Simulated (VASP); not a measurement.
# Sn2PbO3 (P4mm) in VASP: a series of runs

Sn2PbO3 is run at these levels: PBE; tasks: single point, relaxation of cell and atoms.

Everything below comes from runs of VASP 6.6.1. Logs are shortened: lines on timing, memory, paths and dates and some standing lists are left out, and cuts for length are marked.

### 1 The cell of the first run

Symmetry: P4mm, No. 99, tetragonal system. The conventional cell has a = 3.920 Å, b = 3.920 Å, c = 15.661 Å, α = 90.00°, β = 90.00°, γ = 90.00°. Sn (site symmetry 4mm) has 4 O at 2.29 Å within 3.0 Å. Within 3.0 Å of Sn (site symmetry 4mm) lie 4 O at 2.24 Å. Sn (site symmetry 4mm) has 4 O at 2.24 Å within 3.0 Å. Sn (site symmetry 4mm) has 4 O at 2.24 Å within 3.0 Å. Pb (site symmetry 4mm) has 4 O at 2.35 Å within 3.1 Å. Within 3.1 Å of Pb (site symmetry 4mm) lie 4 O at 2.35 Å. Within 3.0 Å of O (site symmetry 2mm) lie 4 Sn at 2.24 to 2.29 Å and 4 O at 2.77 Å. Within 3.0 Å of O (site symmetry 2mm) lie 2 Sn at 2.24 Å and 2 Pb at 2.35 Å and 4 O at 2.77 Å.

### 2 Single point, PBE

INCAR reads:

```
PREC = Accurate
ENCUT = 520
EDIFF = 1E-6
ISMEAR = 0
SIGMA = 0.02
LREAL = False
LASPH = True
NELM = 60
ALGO = Normal
ISIF = 2
LWAVE = False
LCHARG = True
GGA = PE
LVHAR = True
NBANDS = 72
KPAR = 2
```

KPOINTS reads:

```
Automatic mesh
0
Gamma
  8 8 2
```

POSCAR reads:

```
Sn2PbO3
1.0
    3.9197040199      0.0000000000      0.0000000000
    0.0000000000      3.9197040199      0.0000000000
    0.0000000000      0.0000000000     15.6607642902
Sn Pb O
4 2 6
Direct
    0.0000000000      0.0000000000      0.0814300419
    0.5000000000      0.5000000000      0.2530806843
    0.5000000000      0.5000000000      0.5946107872
    0.5000000000      0.5000000000      0.9353580806
    0.0000000000      0.0000000000      0.4050170977
    0.0000000000      0.0000000000      0.7467280819
    0.0000000000      0.5000000000      0.0052047343
    0.0000000000      0.5000000000      0.3225319540
    0.0000000000      0.5000000000      0.6641509248
    0.5000000000      0.0000000000      0.0052047343
    0.5000000000      0.0000000000      0.3225319540
    0.5000000000      0.0000000000      0.6641509248
```

Potentials or basis: VASP PAW PBE potentials, release 64 (Sn_d, Pb_d, O).

The run is started by

```sh
$ cat potpaw_PBE.64/Sn_d/POTCAR potpaw_PBE.64/Pb_d/POTCAR potpaw_PBE.64/O/POTCAR > POTCAR
$ mpirun -np 2 vasp_std > vasp.out
```

OUTCAR:

```text
PREC = Accurate
   ENCUT = 520
   EDIFF = 1E-6
   ISMEAR = 0
   LREAL = False
   LASPH = True
   NELM = 60
   ISIF = 2
   GGA = PE

 ion  position               nearest neighbor table
   1  0.000  0.000  0.081-   7 2.29  10 2.29   7 2.29  10 2.29   4 3.59   4 3.59   4 3.59   4 3.59

   2  0.500  0.500  0.253-   8 2.24  11 2.24  11 2.24   8 2.24   5 3.65   5 3.65   5 3.65   5 3.65

   3  0.500  0.500  0.595-   9 2.24  12 2.24  12 2.24   9 2.24   6 3.65   6 3.65   6 3.65   6 3.65
[... 7 lines left out ...]
   7  0.000  0.500  0.005-   4 2.24   4 2.24   1 2.29   1 2.29
   8  0.000  0.500  0.323-   2 2.24   2 2.24   5 2.35   5 2.35
   9  0.000  0.500  0.664-   3 2.24   3 2.24   6 2.35   6 2.35
  10  0.500  0.000  0.005-   4 2.24   4 2.24   1 2.29   1 2.29
  11  0.500  0.000  0.323-   2 2.24   2 2.24   5 2.35   5 2.35
  12  0.500  0.000  0.664-   3 2.24   3 2.24   6 2.35   6 2.35

  LATTYP: Found a simple tetragonal cell.
 ALAT       =     3.9197040199
 C/A-ratio  =     3.9953946040

  Lattice vectors:

 A1 = (   3.9197040199,   0.0000000000,   0.0000000000)
 A2 = (   0.0000000000,   3.9197040199,   0.0000000000)
 A3 = (   0.0000000000,   0.0000000000,  15.6607642902)

Analysis of symmetry for initial positions (statically):
=====================================================================
 Subroutine PRICEL returns:
 Original cell was already a primitive cell.

 Routine SETGRP: Setting up the symmetry group for a
 simple tetragonal supercell.

 Subroutine GETGRP returns: Found  8 space group operations
 (whereof  8 operations were pure point group operations)
 out of a pool of 16 trial point group operations.

The static configuration has the point symmetry C_4v.

Analysis of symmetry for dynamics (positions and initial velocities):
=====================================================================
 Subroutine PRICEL returns:
 Original cell was already a primitive cell.

 Routine SETGRP: Setting up the symmetry group for a
 simple tetragonal supercell.

 Subroutine GETGRP returns: Found  8 space group operations
 (whereof  8 operations were pure point group operations)
 out of a pool of 16 trial point group operations.

The dynamic configuration has the point symmetry C_4v.

 Subroutine INISYM returns: Found  8 space group operations
 (whereof  8 operations are pure point group operations),
[... 125 lines left out ...]
   TEBEG  =    0.0;   TEEND  =   0.0 temperature during run
   PSTRESS=    0.0 pullay stress
   NELECT =     120.0000    total number of electrons
   NUPDOWN=      -1.0000    fix difference up-down
   EMIN   =  10.00;   EMAX   =-10.00  energy-range for DOS
   EFERMI =   0.00;   METHOD = LEGACY
   ISMEAR =     0;   SIGMA  =   0.02  broadening in eV -4-tet -1-fermi 0-gaus
   EFERMI_NEDOS =   21; number of points for ismear=-14 and -15
   IALGO  =     38    algorithm
   IMIX   =      4    mixing-type and parameters
     AMIX     =   0.40;   BMIX     =  1.00
     AMIX_MAG =   1.60;   BMIX_MAG =  1.00
  volume/ion in A,a.u.               =      20.05       135.31
  Fermi-wavevector in a.u.,A,eV,Ry     =   1.298261  2.453358 22.932377  1.685482
  Thomas-Fermi vector in A             =   2.429601
   LORBIT       =      0    0 simple, 1 ext, 2 COOP (PROOUT), +10 PAW based schemes
   GGA     = PE    functional components
   LHFCALC =     F    Hartree Fock is set to
   AEXX    =    0.0000 exact exchange contribution
   IVDW    =     0    specifies the selected vdW correction
   LEPSILON=     F    determine dielectric tensor
   LRPA    =     F    only Hartree local field effects (RPA)
 non-spin polarized calculation
 Gauss-broadening in eV      SIGMA  =   0.02
  energy-cutoff  :      520.00
  volume of cell :      240.61
 maximum number of plane-waves:      6531
 NGX is ok and might be reduce to    30

 number of electron     119.9999978 magnetization

 Free energy of the ion-electron system (eV)
  ---------------------------------------------------
  ext. energy  EPLUGINS =         0.00000000
  ---------------------------------------------------
  free energy    TOTEN  =       -66.97954221 eV

  energy without entropy =      -66.97954221  energy(sigma->0) =      -66.97954221

 E-fermi :   5.5490     XC(G=0):  -9.5983

 val. band max:        5.4156339925   @ k =   0.1250   0.0000   0.0000
 cond. band min:       6.2666154941   @ k =   0.5000   0.5000   0.0000
 fundamental gap:      0.8509815016
 Fermi energy:         5.5490009053

 k-point     1 :       0.0000    0.0000    0.0000
  band No.  band energies     occupation
      1     -16.2364      2.00000
      2     -15.9170      2.00000
      3     -15.9170      2.00000
      4     -15.9042      2.00000
      5     -15.8957      2.00000
      6     -15.8460      2.00000
[... 1789 lines left out ...]
     71      10.8235      0.00000
     72      10.8606      0.00000

 [... further k-points ...]

------------------------ aborting loop because EDIFF is reached ----------------------------------------

  FORCE on cell =-STRESS in cart. coord.  units (eV):
  Direction    XX          YY          ZZ          XY          YZ          ZX
  --------------------------------------------------------------------------------------
  -------------------------------------------------------------------------------------
  Total        0.1881118      0.1881118      0.2168251      0.0000000      0.0000000      0.0000000
  in kB        1.2525845      1.2525845      1.4437785      0.0000000      0.0000000      0.0000000
  external PRESSURE =       1.3163158 kB  Pullay stress =       0.0000000 kB

 VOLUME and BASIS-vectors are now :
 -----------------------------------------------------------------------------
  energy-cutoff  :      520.00
  volume of cell :      240.61
      direct lattice vectors                 reciprocal lattice vectors
     3.919704020  0.000000000  0.000000000     0.255121304  0.000000000  0.000000000
     0.000000000  3.919704020  0.000000000     0.000000000  0.255121304  0.000000000
     0.000000000  0.000000000 15.660764290     0.000000000  0.000000000  0.063853844

 POSITION                                       TOTAL-FORCE (eV/Angst)
 -----------------------------------------------------------------------------------
      0.00000      0.00000      1.27526        -0.000000      0.000000      0.074468
      1.95985      1.95985      3.96344        -0.000000     -0.000000     -0.076667
      1.95985      1.95985      9.31206        -0.000000      0.000000     -0.074873
      1.95985      1.95985     14.64842        -0.000000      0.000000     -0.070725
      0.00000      0.00000      6.34288        -0.000000      0.000000      0.044488
      0.00000      0.00000     11.69433        -0.000000      0.000000      0.042970
      0.00000      1.95985      0.08151        -0.000000      0.000000     -0.000269
      0.00000      1.95985      5.05110        -0.000000      0.000000      0.015168
      0.00000      1.95985     10.40111        -0.000000      0.000000      0.015269
      1.95985      0.00000      0.08151         0.000000      0.000000     -0.000269
      1.95985      0.00000      5.05110        -0.000000      0.000000      0.015168
      1.95985      0.00000     10.40111        -0.000000      0.000000      0.015269
 -----------------------------------------------------------------------------------
    total drift:                                0.000000      0.000000     -0.000492

  FREE ENERGIE OF THE ION-ELECTRON SYSTEM (eV)
  ---------------------------------------------------
  free  energy   TOTEN  =       -66.9795422118 eV

  energy  without entropy=      -66.9795422118  energy(sigma->0) =      -66.97954221
```

OSZICAR:

```text
N       E                     dE             d eps       ncg     rms          rms(c)
DAV:   1     0.181704423588E+04    0.18170E+04   -0.55380E+04  4656   0.233E+03
DAV:   2     0.347596028875E+03   -0.14694E+04   -0.14144E+04  4456   0.738E+02
DAV:   3    -0.342249561090E+02   -0.38182E+03   -0.36732E+03  4920   0.301E+02
DAV:   4    -0.777447188553E+02   -0.43520E+02   -0.42885E+02  5360   0.102E+02
DAV:   5    -0.794563527800E+02   -0.17116E+01   -0.17056E+01  5576   0.235E+01    0.205E+01
DAV:   6    -0.667747744182E+02    0.12682E+02   -0.64166E+01  6856   0.561E+01    0.829E+00
DAV:   7    -0.670812175070E+02   -0.30644E+00   -0.97749E+00  5016   0.129E+01    0.498E+00
DAV:   8    -0.670380440283E+02    0.43173E-01   -0.21140E+00  7096   0.712E+00    0.177E+00
DAV:   9    -0.669721384288E+02    0.65906E-01   -0.41936E-01  6544   0.438E+00    0.481E-01
DAV:  10    -0.669793166646E+02   -0.71782E-02   -0.53414E-02  6280   0.137E+00    0.333E-01
DAV:  11    -0.669800675200E+02   -0.75086E-03   -0.65604E-03  5568   0.511E-01    0.204E-01
DAV:  12    -0.669794994411E+02    0.56808E-03   -0.50943E-03  7000   0.324E-01    0.570E-02
DAV:  13    -0.669795619706E+02   -0.62529E-04   -0.56391E-04  5328   0.131E-01    0.533E-02
DAV:  14    -0.669795431615E+02    0.18809E-04   -0.64661E-05  6736   0.522E-02    0.269E-02
DAV:  15    -0.669795422972E+02    0.86428E-06   -0.41885E-05  6080   0.321E-02    0.648E-03
DAV:  16    -0.669795422118E+02    0.85403E-07   -0.60638E-06  5504   0.148E-02
   1 F= -.66979542E+02 E0= -.66979542E+02  d E =-.172042E-22
```

Run time: 4.4 min. Hardware: 2 MPI ranks of Intel Xeon Platinum 8488C (Sapphire Rapids), shared host; peak memory 0.57 GiB.

What came out:

| Quantity | Value |
| --- | --- |
| Free energy | -66.9795 eV |
| Pressure | 0.1 GPa |
| Largest force | 0.077 eV/Å |
| Band gap on the k mesh | 0.85 eV (least direct gap 1.53 eV) |

Forces in eV/Å, atoms in the order of the input:
```
Sn   0.000  0.000  0.074
Sn   0.000  0.000 -0.077
Sn   0.000  0.000 -0.075
Sn   0.000  0.000 -0.071
Pb   0.000  0.000  0.044
Pb   0.000  0.000  0.043
O    0.000  0.000  0.000
O    0.000  0.000  0.015
O    0.000  0.000  0.015
O    0.000  0.000  0.000
O    0.000  0.000  0.015
O    0.000  0.000  0.015
```

Caveat: spin-orbit coupling is left out, which moves the levels of the heavy elements.

[end of part 1 of 2]
